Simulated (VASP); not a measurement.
# BeTe (P1) in VASP: further runs

Runs on BeTe. Level: r2SCAN. Tasks: single point.

Everything below comes from runs of VASP 6.6.1. Logs are shortened: lines on timing, memory, paths and dates and some standing lists are left out, and cuts for length are marked.

## Step 1: The cell of the first run

The typed cell holds 16 atoms: a = 6.728 Å, b = 6.728 Å, c = 6.728 Å, α = 90.00°, β = 90.00°, γ = 90.00°.

## Step 2: Single point, r2SCAN

File POSCAR:

```
BeTe
1.0
    6.7279850000      0.0000000000      0.0000000000
    0.0000000000      6.7279850000      0.0000000000
    0.0000000000      0.0000000000      6.7279850000
Be Te
8 8
Direct
    0.0198424937      0.0281237250      0.0176054198
   -0.0039466497      0.0048301237      0.5003487671
    0.0239086443      0.5033024003     -0.0038203117
   -0.0036464112      0.4937695313      0.5109763176
    0.5054482137     -0.0089823327      0.0434335094
    0.5010767711     -0.0095823638      0.4977231667
    0.5326472934      0.4850596427     -0.0001392690
    0.5288688961      0.4854475746      0.5074497045
    0.2519614714      0.2538187882      0.2527053791
    0.2516300200      0.2435741162      0.7472211962
    0.2527519012      0.7480808890      0.2491084626
    0.2453401724      0.7506037840      0.7485822278
    0.7476431651      0.2490319167      0.2493994859
    0.7529600616      0.2501604864      0.7471205718
    0.7477299667      0.7538444274      0.2468872924
    0.7462488397      0.7535612817      0.7554074511
```

File INCAR.step1:

```
SYSTEM = BeTe
ALGO     = Normal         ! electronic algorithm
EDIFF    = 1E-4           ! SCF threshold, eV
ENCUT    = 520            ! plane-wave cutoff, eV
GGA      = PE             ! functional
ISMEAR   = -1             ! smearing method
LASPH    = .TRUE.         ! aspherical terms in the spheres
LCHARG   = .FALSE.        ! write CHGCAR
LREAL    = Auto         
LWAVE    = .TRUE.         ! write WAVECAR
NBANDS   = 46             ! bands
NELM     = 100            ! most SCF steps
PREC     = Accurate       ! precision mode
SIGMA    = 0.086          ! smearing width, eV
```

File INCAR.step2:

```
SYSTEM = BeTe
ALGO     = Normal         ! electronic algorithm
EDIFF    = 1E-6           ! SCF threshold, eV
ENCUT    = 520            ! plane-wave cutoff, eV
ISIF     = 2              ! what is computed and relaxed
ISMEAR   = -1             ! smearing method
ISTART   = 1            
LASPH    = .TRUE.         ! aspherical terms in the spheres
LCHARG   = .FALSE.        ! write CHGCAR
LMIXTAU  = .TRUE.       
LREAL    = Auto         
LWAVE    = .FALSE.        ! write WAVECAR
METAGGA  = R2SCAN         ! meta-GGA
NBANDS   = 46             ! bands
NELM     = 100            ! most SCF steps
PREC     = Accurate       ! precision mode
SIGMA    = 0.086          ! smearing width, eV
```

File KPOINTS:

```
k-points
0
G
  2 2 2
  0 0 0
```

Potentials or basis: VASP PAW PBE potentials, release 64 (Be, Te).

The run is started by

```console
cat potpaw_PBE.64/Be/POTCAR potpaw_PBE.64/Te/POTCAR > POTCAR
cp INCAR.step1 INCAR
mpirun -np 1 vasp_std > vasp.out
cp INCAR.step2 INCAR
mpirun -np 1 vasp_std > vasp.out
```

OUTCAR:

```text
SYSTEM = BeTe
   EDIFF = 1E-6
   ENCUT = 520
   ISIF = 2
   ISMEAR = -1
   ISTART = 1
   LASPH = .TRUE.
   LREAL = Auto
   METAGGA = R2SCAN
   NELM = 100
   PREC = Accurate

 ion  position               nearest neighbor table
   1  0.020  0.028  0.018-   9 2.69  10 2.80  13 2.83  11 2.90  14 2.96  12 3.01  15 3.02
   2  0.996  0.005  0.500-  14 2.86  10 2.88  13 2.89  12 2.92   9 2.92  15 2.92  16 2.94  11 2.97

   3  0.024  0.503  0.996-  12 2.79  11 2.82   9 2.85  10 2.86  16 2.99  14 3.01  15 3.02
   4  0.996  0.494  0.511-  14 2.81  10 2.88  12 2.89   9 2.93  16 2.93  13 2.93  11 3.00  15 3.00

   5  0.505  0.991  0.043-  15 2.66  11 2.73  13 2.75   9 2.83  16 2.99
   6  0.501  0.990  0.498-  15 2.85  11 2.87  16 2.88  12 2.90  10 2.92  13 2.93   9 2.94  14 2.96

   7  0.533  0.485  1.000-  13 2.73  14 2.75  16 2.83  15 2.85   9 2.98  10 3.02
   8  0.529  0.485  0.507-  14 2.72  13 2.78  16 2.86  15 2.92  10 2.95   9 2.97
   9  0.252  0.254  0.253-   1 2.69   5 2.83   3 2.85   2 2.92   4 2.93   6 2.94   8 2.97   7 2.98
                            11 3.33  10 3.33  13 3.34  13 3.39  10 3.40  11 3.40
  10  0.252  0.244  0.747-   1 2.80   3 2.86   2 2.88   4 2.88   6 2.92   8 2.95   7 3.02  12 3.32
                             9 3.33  14 3.36  14 3.37   9 3.40  12 3.41
  11  0.253  0.748  0.249-   5 2.73   3 2.82   6 2.87   1 2.90   2 2.97   4 3.00   9 3.33  15 3.33
                            12 3.36  12 3.37  15 3.40   9 3.40
  12  0.245  0.751  0.749-   3 2.79   4 2.89   6 2.90   2 2.92   1 3.01  10 3.32  16 3.36  11 3.36
                            11 3.37  16 3.37  10 3.41
  13  0.748  0.249  0.249-   7 2.73   5 2.75   8 2.78   1 2.83   2 2.89   6 2.93   4 2.93  15 3.33
                             9 3.34  14 3.35  14 3.38   9 3.39  15 3.40
  14  0.753  0.250  0.747-   8 2.72   7 2.75   4 2.81   2 2.86   6 2.96   1 2.96   3 3.01  16 3.34
                            13 3.35  10 3.36  10 3.37  13 3.38  16 3.39
  15  0.748  0.754  0.247-   5 2.66   7 2.85   6 2.85   8 2.92   2 2.92   4 3.00   1 3.02   3 3.02
                            16 3.31  11 3.33  13 3.33  13 3.40  11 3.40  16 3.42
  16  0.746  0.754  0.755-   7 2.83   8 2.86   6 2.88   4 2.93   2 2.94   5 2.99   3 2.99  15 3.31
                            14 3.34  12 3.36  12 3.37  14 3.39  15 3.42

  LATTYP: Found a simple cubic cell.
 ALAT       =     6.7279850000

  Lattice vectors:

 A1 = (   6.7279850000,   0.0000000000,   0.0000000000)
 A2 = (   0.0000000000,   6.7279850000,   0.0000000000)
 A3 = (   0.0000000000,   0.0000000000,   6.7279850000)

Analysis of symmetry for initial positions (statically):
=====================================================================
 Subroutine PRICEL returns:
 Original cell was already a primitive cell.

 Routine SETGRP: Setting up the symmetry group for a
 simple cubic supercell.

 Subroutine GETGRP returns: Found  1 space group operations
 (whereof  1 operations were pure point group operations)
 out of a pool of 48 trial point group operations.

[... 137 lines left out ...]
   NUPDOWN=      -1.0000    fix difference up-down
   EMIN   =  10.00;   EMAX   =-10.00  energy-range for DOS
   EFERMI =   0.00;   METHOD = LEGACY
   ISMEAR =    -1;   SIGMA  =   0.09  broadening in eV -4-tet -1-fermi 0-gaus
   EFERMI_NEDOS =   21; number of points for ismear=-14 and -15
   IALGO  =     38    algorithm
   IMIX   =      4    mixing-type and parameters
     AMIX     =   0.40;   BMIX     =  1.00
     AMIX_MAG =   1.60;   BMIX_MAG =  1.00
  volume/ion in A,a.u.               =      19.03       128.45
  Fermi-wavevector in a.u.,A,eV,Ry     =   0.973307  1.839283 12.889157  0.947326
  Thomas-Fermi vector in A             =   2.103676
   LORBIT       =      0    0 simple, 1 ext, 2 COOP (PROOUT), +10 PAW based schemes
   METAGGA = R2SCAN    functional components
   LHFCALC =     F    Hartree Fock is set to
   AEXX    =    0.0000 exact exchange contribution
   IVDW    =     0    specifies the selected vdW correction
   LEPSILON=     F    determine dielectric tensor
   LRPA    =     F    only Hartree local field effects (RPA)
 non-spin polarized calculation
  energy-cutoff  :      520.00
  volume of cell :      304.55
 maximum number of plane-waves:      8217
   NGX = 25   NGY = 25   NGZ = 25

 number of electron      63.9999999 magnetization

 Free energy of the ion-electron system (eV)
  ---------------------------------------------------
  ext. energy  EPLUGINS =         0.00000000
  ---------------------------------------------------
  free energy    TOTEN  =      -224.19801315 eV

  energy without entropy =     -223.95188697  energy(sigma->0) =     -224.07495006

 E-fermi :   8.1401     XC(G=0): -10.7025

 val. band max:        8.1294388661   @ k =   0.0000   0.5000   0.5000
 cond. band min:       8.2986904014   @ k =   0.5000   0.0000   0.5000
 fundamental gap:      0.1692515353
 Fermi energy:         8.1401216266

 k-point     1 :       0.0000    0.0000    0.0000
  band No.  band energies     occupation
      1      -6.8966      2.00000
      2      -5.1787      2.00000
      3      -5.1663      2.00000
      4      -5.1655      2.00000
      5      -3.4194      2.00000
      6      -3.4058      2.00000
[... 365 lines left out ...]
     43      11.3676      0.00000
     44      11.5457      0.00000
 [bands above 44 left out]

------------------------ aborting loop because EDIFF is reached ----------------------------------------

  FORCE on cell =-STRESS in cart. coord.  units (eV):
  Direction    XX          YY          ZZ          XY          YZ          ZX
  --------------------------------------------------------------------------------------
  -------------------------------------------------------------------------------------
  Total       -1.0609615     -0.2584337     -0.1619341     -0.2089918     -0.1392679      0.2211279
  in kB       -5.5815544     -1.3595797     -0.8519100     -1.0994735     -0.7326671      1.1633198
  external PRESSURE =      -2.5976814 kB  Pullay stress =       0.0000000 kB

 VOLUME and BASIS-vectors are now :
 -----------------------------------------------------------------------------
  energy-cutoff  :      520.00
  volume of cell :      304.55
      direct lattice vectors                 reciprocal lattice vectors
     6.727985000  0.000000000  0.000000000     0.148632912  0.000000000  0.000000000
     0.000000000  6.727985000  0.000000000     0.000000000  0.148632912  0.000000000
     0.000000000  0.000000000  6.727985000     0.000000000  0.000000000  0.148632912

 POSITION                                       TOTAL-FORCE (eV/Angst)
 -----------------------------------------------------------------------------------
      0.13350      0.18922      0.11845         0.066805      0.058293      0.032592
      6.70143      0.03250      3.36634         0.032678      0.013067     -0.058388
      0.16086      3.38621      6.70228         0.021480     -0.003464     -0.054778
      6.70345      3.32207      3.43784        -0.051008     -0.131732      0.201547
      3.40065      6.66755      0.29222        -0.032601     -0.016863      0.170623
      3.37124      6.66352      3.34867         0.057527      0.037004     -0.056133
[... 8 lines left out ...]
      5.03072      5.07185      1.66105         0.127286      0.010257      0.251667
      5.02075      5.06995      5.08237        -0.338013     -0.207454      0.061077
 -----------------------------------------------------------------------------------
    total drift:                                0.000797      0.000595      0.005393

  FREE ENERGIE OF THE ION-ELECTRON SYSTEM (eV)
  ---------------------------------------------------
  free  energy   TOTEN  =      -224.1980131501 eV

  energy  without entropy=     -223.9518869741  energy(sigma->0) =     -224.07495006
```

OUTCAR.step1:

```text
SYSTEM = BeTe
   EDIFF = 1E-4
   ENCUT = 520
   GGA = PE
   ISMEAR = -1
   LASPH = .TRUE.
   LREAL = Auto
   NELM = 100
[... 634 lines left out ...]
      3.37124      6.66352      3.34867         0.058639      0.047078     -0.068029
[... 8 lines left out ...]
      5.03072      5.07185      1.66105         0.113300      0.012801      0.236847
      5.02075      5.06995      5.08237        -0.282967     -0.200071      0.056753
 -----------------------------------------------------------------------------------
    total drift:                                0.001873      0.000595      0.005991

  FREE ENERGIE OF THE ION-ELECTRON SYSTEM (eV)
  ---------------------------------------------------
  free  energy   TOTEN  =       -42.8855942731 eV

  energy  without entropy=      -42.6114317004  energy(sigma->0) =      -42.74851299
```

Wall time 10 min (1 thread of Intel Xeon Platinum 8259CL at 2.50GHz (Skylake/Cascade Lake), shared host); peak memory 0.38 GiB.

What came out:

| Item | Value |
| --- | --- |
| Free energy | -224.1980 eV |
| Pressure | -0.3 GPa |
| Largest force | 0.612 eV/Å |
| Band gap on the k mesh | zero (band 32 reaches 8.59 eV, above the bottom of band 33 at 7.95 eV) |

Forces in eV/Å, atoms in the order of the input:
```
Be   0.067  0.058  0.033
Be   0.033  0.013 -0.058
Be   0.021 -0.003 -0.055
Be  -0.051 -0.132  0.202
Be  -0.033 -0.017  0.171
Be   0.058  0.037 -0.056
Be   0.096 -0.031 -0.004
Be   0.138  0.063 -0.024
Te  -0.175  0.076 -0.044
Te   0.096 -0.183  0.173
Te   0.105  0.260 -0.129
Te  -0.436 -0.269 -0.172
Te  -0.062 -0.101 -0.087
Te   0.353  0.426 -0.261
Te   0.127  0.010  0.252
Te  -0.338 -0.207  0.061
```

Caveat: the k points lie up to 0.47 Å⁻¹ apart; the PAW data sets were made with another functional, which shifts forces and pressure a little; spin-orbit coupling is left out, which moves the levels of the heavy elements.

## Step 3: Single point, r2SCAN

File POSCAR:

```
BeTe
1.0
    6.7243390000      0.0000000000      0.0000000000
    0.0000000000      6.7243390000      0.0000000000
    0.0000000000      0.0000000000      6.7243390000
Be Te
8 8
Direct
    0.0386675925      0.0512286784      0.0321729764
   -0.0023947335      0.0082275745      0.4998425868
    0.0496929141      0.5093012116     -0.0071193615
   -0.0026249420      0.4784165403      0.5327906579
    0.5086119245     -0.0212911633      0.0891799179
    0.4937841474     -0.0136951751      0.4949893216
    0.5631337147      0.4684447051      0.0072957357
    0.5579007840      0.4685986236      0.5212809765
    0.2545597419      0.2590391412      0.2547822173
    0.2532827390      0.2379569204      0.7452365206
    0.2550211999      0.7485871846      0.2450401445
    0.2402132016      0.7499648664      0.7473149405
    0.7457414030      0.2469783275      0.2488213340
    0.7551020256      0.2528819561      0.7456738871
    0.7464134393      0.7578477230      0.2429667808
    0.7412597729      0.7585932238      0.7632977754
```

File INCAR.step1:

```
PREC = Accurate
ENCUT = 520
ISMEAR = -1
SIGMA = 0.086
LREAL = Auto
LASPH = True
NELM = 60
NBANDS = 46
GGA = PE
ALGO = Normal
EDIFF = 1E-4
LWAVE = True
LCHARG = False
```

File INCAR.step2:

```
PREC = Accurate
ENCUT = 520
EDIFF = 1E-7
ISMEAR = -1
SIGMA = 0.086
LREAL = Auto
LASPH = True
NELM = 60
ALGO = Normal
ISIF = 2
LWAVE = False
LCHARG = False
METAGGA = R2SCAN
LMIXTAU = True
NBANDS = 46
ISTART = 1
```

File KPOINTS:

```
regular mesh
0
Gamma
  2 2 2
```

Potentials or basis: VASP PAW PBE potentials, release 64 (Be, Te).

The run is started by

```console
cat potpaw_PBE.64/Be/POTCAR potpaw_PBE.64/Te/POTCAR > POTCAR
cp INCAR.step1 INCAR
mpirun -np 1 vasp_std > vasp.out
cp INCAR.step2 INCAR
mpirun -np 1 vasp_std > vasp.out
```

Wall time 10 min (1 thread of Intel Xeon Platinum 8259CL at 2.50GHz (Skylake/Cascade Lake), shared host); peak memory 0.39 GiB.

The run converged. Its results:

```
Free energy            : -224.4426 eV
Pressure               : 1.8 GPa
Largest force          : 1.276 eV/Å
Band gap on the k mesh : zero (band 32 reaches 8.44 eV, above the bottom of band 33 at 8.03 eV)
```

Forces in eV/Å, atoms in the order of the input:
```
Be   0.035 -0.037 -0.047
Be   0.083 -0.038 -0.086
Be   0.052  0.038 -0.075
Be   0.051 -0.203  0.394
Be  -0.246  0.263  0.380
Be   0.024  0.100 -0.063
Be   0.110  0.163 -0.131
Be   0.149  0.305 -0.210
Te  -0.167  0.373  0.127
Te   0.069 -0.433  0.128
Te   0.043  0.633 -0.251
Te  -0.967 -0.622 -0.554
Te   0.111 -0.369 -0.031
Te   0.710  0.590 -0.245
Te   0.525 -0.423  0.651
Te  -0.582 -0.340  0.011
```

Stress tensor (GPa, compression positive):
```
 1.00 -0.57  0.51
-0.57  2.39 -0.51
 0.51 -0.51  2.03
```

Levels at points of the mesh, in eV from the Fermi level:
```
           k point  band 30  band 31  band 32  band 33  band 34  band 35
(0.00, 0.00, 0.00)     0.16     0.24     0.29     0.34     0.42     0.48
(0.50, 0.00, 0.00)    -0.81    -0.25    -0.22    -0.03     0.04     0.79
(0.00, 0.50, 0.00)    -0.63    -0.26    -0.18    -0.12     0.04     0.78
(0.00, 0.00, 0.50)    -0.75    -0.26    -0.15    -0.10    -0.03     0.80
(0.50, 0.50, 0.00)    -0.34    -0.16    -0.06     0.05     0.23     0.34
(0.00, 0.50, 0.50)    -0.30    -0.05    -0.01     0.09     0.25     0.31
(0.50, 0.00, 0.50)    -0.38    -0.20    -0.07     0.03     0.11     0.36
(0.50, 0.50, 0.50)    -3.73    -3.59    -3.45     2.02     2.09     2.16
```

Caveat: the k points lie up to 0.47 Å⁻¹ apart; the PAW data sets were made with another functional, which shifts forces and pressure a little; spin-orbit coupling is left out, which moves the levels of the heavy elements.

## Step 4: Single point, r2SCAN

File POSCAR:

```
BeTe
1.0
    6.7304980000      0.0000000000      0.0000000000
    0.0000000000      6.7304980000      0.0000000000
    0.0000000000      0.0000000000      6.7304980000
Be Te
8 8
Direct
    0.0507742518      0.0676100045      0.0461641917
   -0.0032159582      0.0040680496      0.4996079042
    0.0643542276      0.5200121893     -0.0094673529
   -0.0050122591      0.4643332484      0.5517640745
    0.5015738806     -0.0332507342      0.1277927725
    0.4849100319     -0.0116529267      0.4890758455
    0.5906693680      0.4536584069      0.0173317041
    0.5807610373      0.4626994912      0.5222613542
    0.2556437874      0.2644755262      0.2546221691
    0.2548178456      0.2308130840      0.7461541479
    0.2570536385      0.7480040853      0.2425258874
    0.2331568927      0.7473515333      0.7472742730
    0.7447869385      0.2445502547      0.2477876080
    0.7548506812      0.2573050315      0.7442379449
    0.7470713163      0.7600223639      0.2409191712
    0.7362275422      0.7625162358      0.7704993003
```

File INCAR.step1:

```
PREC = Accurate
ENCUT = 520
ISMEAR = -1
SIGMA = 0.086
LREAL = Auto
LASPH = T
NELM = 60
NBANDS = 46
GGA = PE
ALGO = Normal
EDIFF = 1E-4
LWAVE = T
LCHARG = F
```

File INCAR.step2:

```
PREC = Accurate
ENCUT = 520
EDIFF = 1E-6
ISMEAR = -1
SIGMA = 0.086
LREAL = Auto
LASPH = T
NELM = 60
ALGO = Normal
ISIF = 2
LWAVE = F
LCHARG = F
METAGGA = R2SCAN
LMIXTAU = T
NBANDS = 46
ISTART = 1
```

KPOINTS is that of step 3.

The run is started by

```console
cat potpaw_PBE.64/Be/POTCAR potpaw_PBE.64/Te/POTCAR > POTCAR
cp INCAR.step1 INCAR
mpirun -np 1 vasp_std > vasp.out
cp INCAR.step2 INCAR
mpirun -np 1 vasp_std > vasp.out
```

Run time: 9.4 min. Hardware: 1 thread of Intel Xeon Platinum 8259CL at 2.50GHz (Skylake/Cascade Lake), shared host; peak memory 0.38 GiB.

Results (log left out):

* Free energy: -224.6890 eV
* Pressure: 4.4 GPa
* Largest force: 1.724 eV/Å
* Band gap on the k mesh: zero (band 32 reaches 8.28 eV, above the bottom of band 33 at 8.01 eV)

Forces on the atoms (eV/Å):
```
Be  -0.099 -0.222 -0.211
Be   0.160 -0.159 -0.057
Be  -0.040  0.006  0.039
Be   0.348 -0.043  0.405
Be  -0.234  0.966  0.548
Be  -0.044  0.186  0.057
Be  -0.009  0.679 -0.520
Be   0.159  0.687 -0.531
Te   0.002  0.779  0.389
Te  -0.111 -0.775 -0.137
Te  -0.366  0.664 -0.088
Te  -1.213 -0.851 -0.882
Te   0.426 -0.805  0.214
Te   0.712  0.287  0.077
Te   1.019 -0.997  0.913
Te  -0.710 -0.401 -0.214
```

Stress tensor (GPa, compression positive):
```
 3.99 -0.72  0.80
-0.72  5.43 -1.06
 0.80 -1.06  3.71
```

Levels at points of the mesh, in eV from the Fermi level:
```csv
k point,band 29,band 30,band 31,band 32,band 33,band 34,band 35,band 36
"(0.00, 0.00, 0.00)",-0.44,0.02,0.07,0.19,0.27,0.39,0.55,0.73
"(0.50, 0.00, 0.00)",-0.96,-0.79,-0.28,-0.17,0.13,0.20,0.73,0.84
"(0.00, 0.50, 0.00)",-0.67,-0.60,-0.33,-0.17,-0.08,0.27,0.64,0.75
"(0.00, 0.00, 0.50)",-0.85,-0.70,-0.31,-0.04,0.00,0.12,0.66,0.70
"(0.50, 0.50, 0.00)",-0.89,-0.46,-0.34,-0.11,0.07,0.25,0.37,0.49
"(0.00, 0.50, 0.50)",-0.76,-0.47,-0.12,-0.11,-0.01,0.30,0.36,0.42
"(0.50, 0.00, 0.50)",-0.70,-0.51,-0.32,-0.12,-0.05,0.03,0.36,0.57
"(0.50, 0.50, 0.50)",-3.68,-3.62,-3.37,-3.19,1.70,1.84,2.07,2.16
```

Caveat: the k points lie up to 0.47 Å⁻¹ apart; the PAW data sets were made with another functional, which shifts forces and pressure a little; spin-orbit coupling is left out, which moves the levels of the heavy elements.

## Step 5: Summary

| cell | gap on the mesh (eV) | pressure (GPa) | largest force (eV/Å) |
| --- | --- | --- | --- |
| a = 6.728 Å, 16 atoms | none | -0.3 | 0.61 |
| a = 6.724 Å, 16 atoms | none | 1.8 | 1.28 |
| a = 6.730 Å, 16 atoms | none | 4.4 | 1.72 |

Alike in all rows: task single point; level r2SCAN; potentials or basis VASP PAW PBE potentials, release 64 (Be, Te); no spin polarisation; k mesh 2 × 2 × 2; cutoff (eV) 520; smearing fermi-dirac 0.086 eV.

Caveats: all runs use coarse meshes; the PAW data sets were made with another functional, which shifts forces and pressure a little; spin-orbit coupling is left out, which moves the levels of the heavy elements.

Total energies depend on the potentials used, so only differences within one code and one set of settings carry meaning.
